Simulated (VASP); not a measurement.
# Y (P4/mmm) in VASP: single point with PBE

Aim: the single point of Y with PBE.

Everything below comes from runs of VASP 6.6.1. Logs are shortened: lines on timing, memory, paths and dates and some standing lists are left out, and cuts for length are marked.

### 1 The cell of the first run

It takes space group P4/mmm (No. 123, tetragonal). Conventional cell: a = 3.272 Å, b = 3.272 Å, c = 3.249 Å, α = 90.00°, β = 90.00°, γ = 90.00°. Within 4.3 Å of Y (site symmetry 4/mmm) lie 6 Y at 3.25 to 3.27 Å.

This isn't the form of Y at room conditions, which is hcp.

### 2 Single point, PBE

Input file INCAR:

```
ALGO = Normal
EDIFF = 1E-6
ENCUT = 500
GGA = PE
GGA_COMPAT = False
ISIF = 2
ISMEAR = 0
LASPH = True
LCHARG = False
LREAL = False
LWAVE = False
NBANDS = 12
NELM = 120
PREC = Accurate
SIGMA = 0.1
```

Input file KPOINTS:

```
k-points
0
Gamma
  16 16 18
```

Input file POSCAR:

```
Y
1.0
    3.2724521598      0.0000000000      0.0000000000
    0.0000000000      3.2724521598      0.0000000000
    0.0000000000      0.0000000000      3.2488202669
Y
1
Direct
    0.0000000000      0.0000000000      0.0000000000
```

Potentials or basis: VASP PAW PBE potentials, release 64 (Y_sv).

Launch:

```
$ cat potpaw_PBE.64/Y_sv/POTCAR > POTCAR
$ mpirun -np 1 vasp_std > vasp.out
```

OUTCAR:

```text
EDIFF = 1E-6
   ENCUT = 500
   GGA = PE
   ISIF = 2
   ISMEAR = 0
   LASPH = True
   LREAL = False
   NELM = 120
   PREC = Accurate

 ion  position               nearest neighbor table
   1  0.000  0.000  0.000-

  LATTYP: Found a simple tetragonal cell.
 ALAT       =     3.2724521598
 C/A-ratio  =     0.9927785368

  Lattice vectors:

 A1 = (   3.2724521598,   0.0000000000,   0.0000000000)
 A2 = (   0.0000000000,   3.2724521598,   0.0000000000)
 A3 = (   0.0000000000,   0.0000000000,   3.2488202669)

Analysis of symmetry for initial positions (statically):
=====================================================================
 Subroutine PRICEL returns:
 Original cell was already a primitive cell.

 Routine SETGRP: Setting up the symmetry group for a
 simple tetragonal supercell.

 Subroutine GETGRP returns: Found 16 space group operations
 (whereof 16 operations were pure point group operations)
 out of a pool of 16 trial point group operations.

The static configuration has the point symmetry D_4h.

Analysis of symmetry for dynamics (positions and initial velocities):
=====================================================================
 Subroutine PRICEL returns:
 Original cell was already a primitive cell.

 Routine SETGRP: Setting up the symmetry group for a
 simple tetragonal supercell.

 Subroutine GETGRP returns: Found 16 space group operations
 (whereof 16 operations were pure point group operations)
 out of a pool of 16 trial point group operations.

The dynamic configuration has the point symmetry D_4h.

 Subroutine INISYM returns: Found 16 space group operations
 (whereof 16 operations are pure point group operations),
 and found     1 'primitive' translations

----------------------------------------------------------------------------------------

                                     Primitive cell

  volume of cell :      34.7914

  direct lattice vectors                    reciprocal lattice vectors
     3.272452160  0.000000000  0.000000000     0.305581243  0.000000000  0.000000000
     0.000000000  3.272452160  0.000000000     0.000000000  0.305581243  0.000000000
     0.000000000  0.000000000  3.248820267     0.000000000  0.000000000  0.307804039

  length of vectors
     3.272452160  3.272452160  3.248820267     0.305581243  0.305581243  0.307804039

  position of ions in fractional coordinates (direct lattice)
     0.000000000  0.000000000  0.000000000

  ion indices of the primitive-cell ions
   primitive index   ion index
                 1           1

----------------------------------------------------------------------------------------

 KPOINTS: k-points

Automatic generation of k-mesh.
 Grid dimensions read from file:
 generate k-points for:   16   16   18

 Generating k-lattice:

  Cartesian coordinates                     Fractional coordinates (reciprocal lattice)
     0.019098828  0.000000000  0.000000000     0.062500000  0.000000000  0.000000000
     0.000000000  0.019098828  0.000000000     0.000000000  0.062500000  0.000000000
     0.000000000  0.000000000  0.017100224     0.000000000  0.000000000  0.055555556

  Length of vectors
     0.019098828  0.019098828  0.017100224

  Shift w.r.t. Gamma in fractional coordinates (k-lattice)
     0.000000000  0.000000000  0.000000000

 Subroutine IBZKPT returns following result:
 ===========================================

 Found    450 irreducible k-points:

 Following reciprocal coordinates:
            Coordinates               Weight
  0.000000  0.000000  0.000000      1.000000
  0.062500  0.000000  0.000000      4.000000
  0.125000  0.000000  0.000000      4.000000
  0.187500  0.000000  0.000000      4.000000
  0.250000  0.000000  0.000000      4.000000
  0.312500  0.000000  0.000000      4.000000
[... 16 lines left out ...]
  0.437500  0.125000  0.000000      8.000000
  0.500000  0.125000  0.000000      4.000000
 [... further k-points ...]
   k-points           NKPTS =    450   k-points in BZ     NKDIM =    450   number of bands    NBANDS=     12
   number of dos      NEDOS =    301   number of ions     NIONS =      1
   total plane-waves  NPLWV =  13824
   dimension x,y,z NGX =    24 NGY =   24 NGZ =   24
   dimension x,y,z NGXF=    48 NGYF=   48 NGZF=   48
   ions per type =               1
   NGX,Y,Z   is equivalent  to a cutoff of  12.19, 12.19, 12.28 a.u.
   NGXF,Y,Z  is equivalent  to a cutoff of  24.38, 24.38, 24.56 a.u.
 SYSTEM =  unknown system
   PREC   = accura    normal or accurate (medium, high low for compatibility)
   ISTART =      0    job   : 0-new  1-cont  2-samecut
   ICHARG =      2    charge: 1-file 2-atom 10-const
   ISPIN  =      1    spin polarized calculation?
   LNONCOLLINEAR =      F non collinear calculations
   LSORBIT =      F    spin-orbit coupling
   LASPH  =      T    aspherical Exc in radial PAW
   ENCUT  =  500.0 eV  36.75 Ry    6.06 a.u.   5.97  5.97  5.92*2*pi/ulx,y,z
   NELM   =    120;   NELMIN=  2; NELMDL= -5     # of ELM steps
   EDIFF  = 0.1E-05   stopping-criterion for ELM
   LREAL  =      F    real-space projection
   EDIFFG = 0.1E-04   stopping-criterion for IOM
   NSW    =      0    number of steps for IOM
   IBRION =     -1    ionic relax: 0-MD 1-quasi-New 2-CG
   NFREE  =      0    steps in history (QN), initial steepest desc. (CG)
   ISIF   =      2    stress and relaxation
   ISYM   =      2    0-nonsym 1-usesym 2-fastsym
   POTIM  = 0.5000    time-step for ionic-motion
   TEBEG  =    0.0;   TEEND  =   0.0 temperature during run
   PSTRESS=    0.0 pullay stress
   NELECT =      11.0000    total number of electrons
   NUPDOWN=      -1.0000    fix difference up-down
   EMIN   =  10.00;   EMAX   =-10.00  energy-range for DOS
   EFERMI =   0.00;   METHOD = LEGACY
   ISMEAR =     0;   SIGMA  =   0.10  broadening in eV -4-tet -1-fermi 0-gaus
   EFERMI_NEDOS =   21; number of points for ismear=-14 and -15
   IALGO  =     38    algorithm
   IMIX   =      4    mixing-type and parameters
     AMIX     =   0.40;   BMIX     =  1.00
     AMIX_MAG =   1.60;   BMIX_MAG =  1.00
  volume/ion in A,a.u.               =      34.79       234.78
  Fermi-wavevector in a.u.,A,eV,Ry     =   1.115274  2.107562 16.923421  1.243836
  Thomas-Fermi vector in A             =   2.251877
   LORBIT       =      0    0 simple, 1 ext, 2 COOP (PROOUT), +10 PAW based schemes
   GGA     = PE    functional components
   LHFCALC =     F    Hartree Fock is set to
   AEXX    =    0.0000 exact exchange contribution
   IVDW    =     0    specifies the selected vdW correction
   LEPSILON=     F    determine dielectric tensor
   LRPA    =     F    only Hartree local field effects (RPA)
 non-spin polarized calculation
 Gauss-broadening in eV      SIGMA  =   0.10
  energy-cutoff  :      500.00
  volume of cell :       34.79
 maximum number of plane-waves:       912
 NGX is ok and might be reduce to    24

 number of electron      10.9999998 magnetization

 Free energy of the ion-electron system (eV)
  ---------------------------------------------------
  ext. energy  EPLUGINS =         0.00000000
  ---------------------------------------------------
  free energy    TOTEN  =        -5.64110654 eV

  energy without entropy =       -5.62697183  energy(sigma->0) =       -5.63403918

 E-fermi :   2.7263     XC(G=0):  -9.1544

 val. band max:        2.7257578289   @ k =   0.4375   0.4375   0.3333
 cond. band min:       2.7268686016   @ k =   0.3750   0.3750   0.4444
 fundamental gap:      0.0011107727
 Fermi energy:         2.7262968020

 k-point     1 :       0.0000    0.0000    0.0000
  band No.  band energies     occupation
      1     -40.2932      2.00000
      2     -19.9469      2.00000
      3     -19.9469      2.00000
      4     -19.9200      2.00000
      5      -1.7549      2.00000
      6       2.1102      2.00000
      7       2.1109      2.00000
      8       7.8658      0.00000
      9       7.9225      0.00000
     10       7.9225      0.00000
     11      12.7648      0.00000
     12      12.7648      0.00000

 k-point     2 :       0.0625    0.0000    0.0000
  band No.  band energies     occupation
      1     -40.2908      2.00000
      2     -19.9745      2.00000
      3     -19.9445      2.00000
      4     -19.9177      2.00000
      5      -1.6787      2.00000
      6       2.1332      2.00000
      7       2.1756      2.00000
      8       7.7164      0.00000
      9       7.7767      0.00000
     10       7.9315      0.00000
     11      12.3696      0.00000
     12      12.9557      0.00000

 k-point     3 :       0.1250    0.0000    0.0000
  band No.  band energies     occupation
      1     -40.2838      2.00000
      2     -20.0526      2.00000
      3     -19.9379      2.00000
      4     -19.9112      2.00000
      5      -1.4582      2.00000
      6       2.1995      2.00000
      7       2.3592      2.00000
      8       7.3404      0.00000
      9       7.4081      0.00000
     10       7.9576      0.00000
     11      11.5342      0.00000
     12      13.4517      0.00000
[... 286 lines left out ...]
 k-point    23 :       0.4375    0.1250    0.0000
  band No.  band energies     occupation
      1     -40.2216      2.00000
      2     -20.5932      2.00000
      3     -19.9880      2.00000
      4     -19.8532      2.00000
      5       1.0396      2.00000
      6       2.5554      1.98437
      7       3.0511      0.00000
      8       5.5177      0.00000
      9       5.6603      0.00000
     10       7.7456      0.00000
     11      10.0794      0.00000
     12      13.3553      0.00000

 k-point    24 :       0.5000    0.1250    0.0000
  band No.  band energies     occupation
      1     -40.2191      2.00000
      2     -20.6177      2.00000
      3     -19.9855      2.00000
      4     -19.8508      2.00000
      5       1.2730      2.00000
      6       2.3782      2.00000
      7       3.0660      0.00000
      8       5.5200      0.00000
      9       5.5972      0.00000
     10       7.7579      0.00000
     11      10.1884      0.00000
     12      13.2467      0.00000

 [... further k-points ...]

------------------------ aborting loop because EDIFF is reached ----------------------------------------

  FORCE on cell =-STRESS in cart. coord.  units (eV):
  Direction    XX          YY          ZZ          XY          YZ          ZX
  --------------------------------------------------------------------------------------
  -------------------------------------------------------------------------------------
  Total       -0.0132685     -0.0132685     -0.0068764      0.0000000      0.0000000      0.0000000
  in kB       -0.6110287     -0.6110287     -0.3166661      0.0000000      0.0000000      0.0000000
  external PRESSURE =      -0.5129078 kB  Pullay stress =       0.0000000 kB

 VOLUME and BASIS-vectors are now :
 -----------------------------------------------------------------------------
  energy-cutoff  :      500.00
  volume of cell :       34.79
      direct lattice vectors                 reciprocal lattice vectors
     3.272452160  0.000000000  0.000000000     0.305581243  0.000000000  0.000000000
     0.000000000  3.272452160  0.000000000     0.000000000  0.305581243  0.000000000
     0.000000000  0.000000000  3.248820267     0.000000000  0.000000000  0.307804039

 POSITION                                       TOTAL-FORCE (eV/Angst)
 -----------------------------------------------------------------------------------
      0.00000      0.00000      0.00000         0.000000      0.000000      0.000000
 -----------------------------------------------------------------------------------
    total drift:                                0.000000      0.000000      0.000000

  FREE ENERGIE OF THE ION-ELECTRON SYSTEM (eV)
  ---------------------------------------------------
  free  energy   TOTEN  =        -5.6411065395 eV

  energy  without entropy=       -5.6269718287  energy(sigma->0) =       -5.63403918
```

Wall time 98 s (1 thread of Intel Xeon 8481C, shared host); peak memory 0.31 GiB.

What came out:

- Free energy: -5.6411 eV
- Pressure: -0.1 GPa
- Band gap on the k mesh: zero (an odd number of electrons rules out a gap without spin polarisation)
